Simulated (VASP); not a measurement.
# ZnS (P6_3mc) in VASP: single point with PBE

Aim: the single point of ZnS with PBE.

Everything below comes from runs of VASP 6.6.1. Logs are shortened: lines on timing, memory, paths and dates and some standing lists are left out, and cuts for length are marked.

### Step 1. The cell of the first run

Symmetry: P6_3mc, No. 186, hexagonal system. Conventional cell: a = 3.812 Å, b = 3.812 Å, c = 18.690 Å, α = 90.00°, β = 90.00°, γ = 120.00°. Within 3.1 Å of Zn (site symmetry 3m) lie 4 S at 2.33 to 2.34 Å. Within 3.1 Å of Zn (site symmetry 3m) lie 4 S at 2.33 to 2.34 Å. Zn (site symmetry 3m) has 4 S at 2.33 to 2.34 Å within 3.1 Å. Within 3.1 Å of S (site symmetry 3m) lie 4 Zn at 2.33 to 2.34 Å. Within 3.1 Å of S (site symmetry 3m) lie 4 Zn at 2.33 to 2.34 Å. Within 3.1 Å of S (site symmetry 3m) lie 4 Zn at 2.33 to 2.34 Å.

### Step 2. Single point, PBE

File POSCAR:

```
ZnS
1.0
    3.8120000000      0.0000000000      0.0000000000
   -1.9060000000      3.3012888400      0.0000000000
    0.0000000000      0.0000000000     18.6899900000
Zn S
6 6
Direct
    0.0000000000      0.0000000000      0.0000000000
    0.0000000000      0.0000000000      0.5000000000
    0.3333333333      0.6666666667      0.1666666667
    0.6666666667      0.3333333333      0.6666666667
    0.6666666667      0.3333333333      0.3333333333
    0.3333333333      0.6666666667      0.8333333333
    0.0000000000      0.0000000000      0.1250000000
    0.0000000000      0.0000000000      0.6250000000
    0.3333333333      0.6666666667      0.2916700000
    0.6666666667      0.3333333333      0.7916700000
    0.6666666667      0.3333333333      0.4583300000
    0.3333333333      0.6666666667      0.9583300000
```

File INCAR.step1:

```
SYSTEM = ZnS
PREC = Accurate ; ENCUT = 400
EDIFF = 1E-6 ; ISMEAR = 0
SIGMA = 0.01 ; LREAL = .FALSE.
LASPH = .TRUE. ; NELM = 120
ALGO = Normal ; ISIF = 2
LWAVE = .FALSE. ; LCHARG = .TRUE.
GGA = PE ; NBANDS = 66
GGA_COMPAT = .FALSE. ; NEDOS = 2001
LORBIT = 11
```

File KPOINTS.step1:

```
Automatic mesh
0
G
  5 5 1
  0 0 0
```

File INCAR.step2:

```
SYSTEM = ZnS
PREC = Accurate ; ENCUT = 400
EDIFF = 1E-6 ; ISMEAR = 0
SIGMA = 0.01 ; LREAL = .FALSE.
LASPH = .TRUE. ; NELM = 120
ALGO = Normal ; ISIF = 2
LWAVE = .FALSE. ; LCHARG = .FALSE.
GGA = PE ; LORBIT = 11
NEDOS = 1001 ; ICHARG = 11
GGA_COMPAT = .FALSE.
```

File KPOINTS.step2:

```
Automatic mesh
0
G
  8 8 1
  0 0 0
```

Potentials or basis: VASP PAW PBE potentials, release 64 (Zn, S).

Started as:

```bash
> cat potpaw_PBE.64/Zn/POTCAR potpaw_PBE.64/S/POTCAR > POTCAR
> cp INCAR.step1 INCAR
> cp KPOINTS.step1 KPOINTS
> mpirun -np 1 vasp_std > vasp.out
> cp INCAR.step2 INCAR
> cp KPOINTS.step2 KPOINTS
> mpirun -np 1 vasp_std > vasp.out
```

OUTCAR:

```text
SYSTEM = ZnS
   PREC = Accurate
   ENCUT = 400
   EDIFF = 1E-6
   ISMEAR = 0
   LREAL = .FALSE.
   LASPH = .TRUE.
   NELM = 120
   ISIF = 2
   GGA = PE
   LORBIT = 11
   ICHARG = 11

 ion  position               nearest neighbor table
   1  0.000  0.000  0.000-  12 2.33  12 2.33  12 2.33   7 2.34
   2  0.000  0.000  0.500-  11 2.33  11 2.33  11 2.33   8 2.34
   3  0.333  0.667  0.167-   7 2.33   7 2.33   7 2.33   9 2.34
   4  0.667  0.333  0.667-   8 2.33   8 2.33   8 2.33  10 2.34
   5  0.667  0.333  0.333-   9 2.33   9 2.33   9 2.33  11 2.34
   6  0.333  0.667  0.833-  10 2.33  10 2.33  10 2.33  12 2.34
   7  0.000  0.000  0.125-   3 2.33   3 2.33   3 2.33   1 2.34
   8  0.000  0.000  0.625-   4 2.33   4 2.33   4 2.33   2 2.34
   9  0.333  0.667  0.292-   5 2.33   5 2.33   5 2.33   3 2.34
  10  0.667  0.333  0.792-   6 2.33   6 2.33   6 2.33   4 2.34
  11  0.667  0.333  0.458-   2 2.33   2 2.33   2 2.33   5 2.34
  12  0.333  0.667  0.958-   1 2.33   1 2.33   1 2.33   6 2.34

  LATTYP: Found a hexagonal cell.
 ALAT       =     3.8120000000
 C/A-ratio  =     4.9029354669

  Lattice vectors:

 A1 = (   3.8120000000,   0.0000000000,   0.0000000000)
 A2 = (  -1.9060000000,   3.3012888400,   0.0000000000)
 A3 = (   0.0000000000,   0.0000000000,  18.6899900000)

Analysis of symmetry for initial positions (statically):
=====================================================================
 Subroutine PRICEL returns:
 Original cell was already a primitive cell.

 Routine SETGRP: Setting up the symmetry group for a
 hexagonal supercell.

 Subroutine GETGRP returns: Found 12 space group operations
 (whereof  6 operations were pure point group operations)
 out of a pool of 24 trial point group operations.

The static configuration has the point symmetry C_3v.
 The point group associated with its full space group is C_6v.

Analysis of symmetry for dynamics (positions and initial velocities):
=====================================================================
 Subroutine PRICEL returns:
 Original cell was already a primitive cell.

 Routine SETGRP: Setting up the symmetry group for a
 hexagonal supercell.

 Subroutine GETGRP returns: Found 12 space group operations
 (whereof  6 operations were pure point group operations)
 out of a pool of 24 trial point group operations.

The dynamic configuration has the point symmetry C_3v.
 The point group associated with its full space group is C_6v.

 Subroutine INISYM returns: Found 12 space group operations
 (whereof  6 operations are pure point group operations),
 and found     1 'primitive' translations

----------------------------------------------------------------------------------------

                                     Primitive cell

  volume of cell :     235.2044

  direct lattice vectors                    reciprocal lattice vectors
     3.812000000  0.000000000  0.000000000     0.262329486  0.151455999  0.000000000
    -1.906000000  3.301288840  0.000000000     0.000000000  0.302911998  0.000000000
     0.000000000  0.000000000 18.689990000     0.000000000  0.000000000  0.053504577

  length of vectors
     3.812000000  3.812000001 18.689990000     0.302911999  0.302911998  0.053504577

  position of ions in fractional coordinates (direct lattice)
     0.000000000  0.000000000  0.000000000
     0.000000000  0.000000000  0.500000000
     0.333333333  0.666666667  0.166666667
     0.666666667  0.333333333  0.666666667
     0.666666667  0.333333333  0.333333333
     0.333333333  0.666666667  0.833333333
     0.000000000  0.000000000  0.125000000
     0.000000000  0.000000000  0.625000000
     0.333333333  0.666666667  0.291670000
     0.666666667  0.333333333  0.791670000
     0.666666667  0.333333333  0.458330000
     0.333333333  0.666666667  0.958330000

  ion indices of the primitive-cell ions
   primitive index   ion index
                 1           1
                 2           2
                 3           3
                 4           4
                 5           5
                 6           6
                 7           7
                 8           8
                 9           9
                10          10
                11          11
                12          12

----------------------------------------------------------------------------------------

 KPOINTS: Automatic mesh

Automatic generation of k-mesh.
 Grid dimensions read from file:
 generate k-points for:    8    8    1

 Generating k-lattice:

  Cartesian coordinates                     Fractional coordinates (reciprocal lattice)
     0.032791186  0.018932000  0.000000000     0.125000000 -0.000000000  0.000000000
     0.000000000  0.037864000  0.000000000     0.000000000  0.125000000  0.000000000
     0.000000000  0.000000000  0.053504577     0.000000000  0.000000000  1.000000000

  Length of vectors
     0.037864000  0.037864000  0.053504577

  Shift w.r.t. Gamma in fractional coordinates (k-lattice)
     0.000000000  0.000000000  0.000000000

 Subroutine IBZKPT returns following result:
 ===========================================

 Found     10 irreducible k-points:

 Following reciprocal coordinates:
            Coordinates               Weight
  0.000000  0.000000  0.000000      1.000000
  0.125000 -0.000000  0.000000      6.000000
  0.250000 -0.000000  0.000000      6.000000
  0.375000 -0.000000  0.000000      6.000000
  0.500000 -0.000000  0.000000      3.000000
  0.125000  0.125000  0.000000      6.000000
  0.250000  0.125000  0.000000     12.000000
  0.375000  0.125000  0.000000     12.000000
  0.250000  0.250000  0.000000      6.000000
  0.375000  0.250000  0.000000      6.000000
   k-points           NKPTS =     10   k-points in BZ     NKDIM =     10   number of bands    NBANDS=     64
   number of dos      NEDOS =   1001   number of ions     NIONS =     12
   total plane-waves  NPLWV =  98784
   dimension x,y,z NGX =    28 NGY =   28 NGZ =  126
   dimension x,y,z NGXF=    56 NGYF=   56 NGZF=  252
   ions per type =               6   6
   NGX,Y,Z   is equivalent  to a cutoff of  12.21, 12.21, 11.21 a.u.
   NGXF,Y,Z  is equivalent  to a cutoff of  24.42, 24.42, 22.42 a.u.
 SYSTEM =  ZnS
   PREC   = accura    normal or accurate (medium, high low for compatibility)
   ISTART =      0    job   : 0-new  1-cont  2-samecut
   ICHARG =     11    charge: 1-file 2-atom 10-const
   ISPIN  =      1    spin polarized calculation?
   LNONCOLLINEAR =      F non collinear calculations
   LSORBIT =      F    spin-orbit coupling
   LASPH  =      T    aspherical Exc in radial PAW
   ENCUT  =  400.0 eV  29.40 Ry    5.42 a.u.   6.22  6.22 30.48*2*pi/ulx,y,z
   NELM   =    120;   NELMIN=  2; NELMDL=  0     # of ELM steps
   EDIFF  = 0.1E-05   stopping-criterion for ELM
   LREAL  =      F    real-space projection
   EDIFFG = 0.1E-04   stopping-criterion for IOM
   NSW    =      0    number of steps for IOM
   IBRION =     -1    ionic relax: 0-MD 1-quasi-New 2-CG
   NFREE  =      0    steps in history (QN), initial steepest desc. (CG)
   ISIF   =      2    stress and relaxation
   ISYM   =      2    0-nonsym 1-usesym 2-fastsym
   POTIM  = 0.5000    time-step for ionic-motion
   TEBEG  =    0.0;   TEEND  =   0.0 temperature during run
   PSTRESS=    0.0 pullay stress
   NELECT =     108.0000    total number of electrons
   NUPDOWN=      -1.0000    fix difference up-down
   EMIN   =  10.00;   EMAX   =-10.00  energy-range for DOS
   EFERMI =   0.00;   METHOD = LEGACY
   ISMEAR =     0;   SIGMA  =   0.01  broadening in eV -4-tet -1-fermi 0-gaus
   EFERMI_NEDOS =   21; number of points for ismear=-14 and -15
   IALGO  =     38    algorithm
   IMIX   =      4    mixing-type and parameters
     AMIX     =   0.40;   BMIX     =  1.00
     AMIX_MAG =   1.60;   BMIX_MAG =  1.00
  volume/ion in A,a.u.               =      19.60       132.27
  Fermi-wavevector in a.u.,A,eV,Ry     =   1.262993  2.386711 21.703349  1.595151
  Thomas-Fermi vector in A             =   2.396373
   LORBIT       =     11    0 simple, 1 ext, 2 COOP (PROOUT), +10 PAW based schemes
   GGA     = PE    functional components
   LHFCALC =     F    Hartree Fock is set to
   AEXX    =    0.0000 exact exchange contribution
   IVDW    =     0    specifies the selected vdW correction
   LEPSILON=     F    determine dielectric tensor
   LRPA    =     F    only Hartree local field effects (RPA)
 non-spin polarized calculation
 Gauss-broadening in eV      SIGMA  =   0.01
  energy-cutoff  :      400.00
  volume of cell :      235.20
 maximum number of plane-waves:      4288
 NGX is ok and might be reduce to    28

 number of electron     107.9999900 magnetization

 Free energy of the ion-electron system (eV)
  ---------------------------------------------------
  ext. energy  EPLUGINS =         0.00000000
  ---------------------------------------------------
  free energy    TOTEN  =       -41.03909049 eV

  energy without entropy =      -41.03909049  energy(sigma->0) =      -41.03909049

 E-fermi :   2.2236     XC(G=0):  -9.6567

 val. band max:        2.1768001340   @ k =   0.0000   0.0000   0.0000
 cond. band min:       4.3412784540   @ k =   0.0000   0.0000   0.0000
 fundamental gap:      2.1644783200
 Fermi energy:         2.2236149348

 k-point     1 :       0.0000    0.0000    0.0000
  band No.  band energies     occupation
      1     -11.0170      2.00000
      2     -10.8152      2.00000
      3     -10.8072      2.00000
      4     -10.3488      2.00000
      5     -10.3406      2.00000
      6     -10.0749      2.00000
[... 56 lines left out ...]
     63       8.5774      0.00000
     64       8.6297      0.00000

 k-point     2 :       0.1250   -0.0000    0.0000
  band No.  band energies     occupation
      1     -10.9115      2.00000
      2     -10.7180      2.00000
      3     -10.7100      2.00000
      4     -10.2744      2.00000
      5     -10.2662      2.00000
      6     -10.0168      2.00000
[... 56 lines left out ...]
     63       8.2314      0.00000
     64       8.6240      0.00000

 k-point     3 :       0.2500   -0.0000    0.0000
  band No.  band energies     occupation
      1     -10.6283      2.00000
      2     -10.4621      2.00000
      3     -10.4539      2.00000
      4     -10.0900      2.00000
      5     -10.0822      2.00000
      6      -9.8815      2.00000
[... 458 lines left out ...]
     63       8.1289      0.00000
     64       8.2169      0.00000

 k-point    10 :       0.3750    0.2500    0.0000
  band No.  band energies     occupation
      1      -9.9246      2.00000
      2      -9.8908      2.00000
      3      -9.8846      2.00000
      4      -9.8188      2.00000
      5      -9.8159      2.00000
      6      -9.7841      2.00000
[... 56 lines left out ...]
     63       8.1127      0.00000
     64       8.2312      0.00000

------------------------ aborting loop because EDIFF is reached ----------------------------------------

  FORCE on cell =-STRESS in cart. coord.  units (eV):
  Direction    XX          YY          ZZ          XY          YZ          ZX
  --------------------------------------------------------------------------------------
  -------------------------------------------------------------------------------------
  Total        2.8780511      2.8780511      2.9289526      0.0000000      0.0000000     -0.0000000
  in kB       19.6048532     19.6048532     19.9515864      0.0000000      0.0000000     -0.0000000
  external PRESSURE =      19.7204310 kB  Pullay stress =       0.0000000 kB

 VOLUME and BASIS-vectors are now :
 -----------------------------------------------------------------------------
  energy-cutoff  :      400.00
  volume of cell :      235.20
      direct lattice vectors                 reciprocal lattice vectors
     3.812000000  0.000000000  0.000000000     0.262329486  0.151455999  0.000000000
    -1.906000000  3.301288840  0.000000000     0.000000000  0.302911998  0.000000000
     0.000000000  0.000000000 18.689990000     0.000000000  0.000000000  0.053504577

 POSITION                                       TOTAL-FORCE (eV/Angst)
 -----------------------------------------------------------------------------------
      0.00000      0.00000      0.00000        -0.000000     -0.000000     -0.003601
      0.00000      0.00000      9.34500        -0.000000     -0.000000     -0.003601
     -0.00000      2.20086      3.11500        -0.000000     -0.000000      0.013951
      1.90600      1.10043     12.45999         0.000000      0.000000      0.013951
      1.90600      1.10043      6.23000        -0.000000     -0.000000      0.003055
     -0.00000      2.20086     15.57499         0.000000     -0.000000      0.003055
      0.00000      0.00000      2.33625        -0.000000     -0.000000      0.024401
      0.00000      0.00000     11.68124        -0.000000     -0.000000      0.024401
     -0.00000      2.20086      5.45131        -0.000000     -0.000000     -0.007761
      1.90600      1.10043     14.79630        -0.000000      0.000000     -0.007761
      1.90600      1.10043      8.56618        -0.000000     -0.000000     -0.030046
     -0.00000      2.20086     17.91118        -0.000000     -0.000000     -0.030046
 -----------------------------------------------------------------------------------
    total drift:                               -0.000002     -0.000003      0.009879

  FREE ENERGIE OF THE ION-ELECTRON SYSTEM (eV)
  ---------------------------------------------------
  free  energy   TOTEN  =       -41.0390904891 eV

  energy  without entropy=      -41.0390904891  energy(sigma->0) =      -41.03909049

 total charge

# of ion       s       p       d       tot
------------------------------------------
    1        0.521   0.482   9.800  10.803
    2        0.521   0.482   9.800  10.803
    3        0.521   0.481   9.800  10.802
    4        0.521   0.481   9.800  10.802
    5        0.522   0.482   9.800  10.803
    6        0.522   0.482   9.800  10.803
    7        1.315   2.440   0.000   3.754
    8        1.315   2.440   0.000   3.754
    9        1.315   2.439   0.000   3.753
   10        1.315   2.439   0.000   3.753
   11        1.314   2.439   0.000   3.754
   12        1.314   2.439   0.000   3.754
--------------------------------------------------
tot         11.014  17.525  58.798  87.338
```

Wall time 4.6 min (1 thread of Intel Xeon 8481C, shared host); peak memory 0.3 GiB.

What came out:

| Property | Result |
| --- | --- |
| Valence electrons inside the program's atomic spheres | Zn 10.80; S 3.75 |
